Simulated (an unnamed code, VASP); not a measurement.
**HPbNO4 in VASP and in the unnamed code**

```
H Pb N O
1.0
     3.80195    0.14190    0.08890
    -0.24978    5.45228    0.16248
    -0.47546   -1.90115    5.64294
H Pb N O
1 1 1 4
Direct
  0.10913 0.65718 0.54463
  0.61029 0.52127 0.15100
  0.91580 0.96263 0.95867
  0.01384 0.13639 0.88084
  0.72398 0.01057 0.12858
  0.00389 0.73732 0.87043
  0.11927 0.59324 0.37651
```

Change from the starting cell: volume scaled by 0.96.

Alike in both runs: task single point; functional PBE; k mesh 5 × 4 × 4; occupations fermi-dirac, width 0.05 eV; no spin polarisation.

|  | VASP | unnamed code |
| --- | --- | --- |
| version | VASP 6.6.1 | unnamed code |
| potentials or method | VASP PAW PBE potentials, release 64 (H, Pb_d, N, O), cutoff 520 eV | all-electron LAPW, scalar-relativistic |

The unnamed code gave:

| Item | Value |
| --- | --- |
| gap on the k mesh at the Fermi level (eV) | 3.19 |
| least direct gap on the mesh (eV) | 3.26 |
| pressure (GPa) | 3.3 |
| traceless stress, the component that is largest in VASP (GPa) | -1.47 |
| rms of the force components (eV/Å) | 0.432 |

Problem. Estimate VASP's values.

Solution. gap on the k mesh at the Fermi level (eV): 3.16; least direct gap on the mesh (eV): 3.23; pressure (GPa): 4.0; traceless stress, the component that is largest in VASP (GPa): -2.05; rms of the force components (eV/Å): 0.619.

Atom by atom the forces differ by 0.190 eV/Å (rms over components). The unnamed code ran all-electron here, and VASP with PAW potentials.

Neither program's run includes spin-orbit coupling. Noted on VASP's run: the standard files for N, O and F lose accuracy on very short bonds.

Run times:

- unnamed code: 57 s of wall time on 8 threads of an Intel Xeon Platinum 8488C (Sapphire Rapids), started by `dft run input.yaml --threads 8 --pin off --max-ram 24576MiB --backend cpu --events-out ev --progress --plain --runs-dir out`.

Each time is that of a single run on a shared host, so it is rough. A time includes anything else that the run computed. The unnamed code was a development build. These times show the scale of the cost.
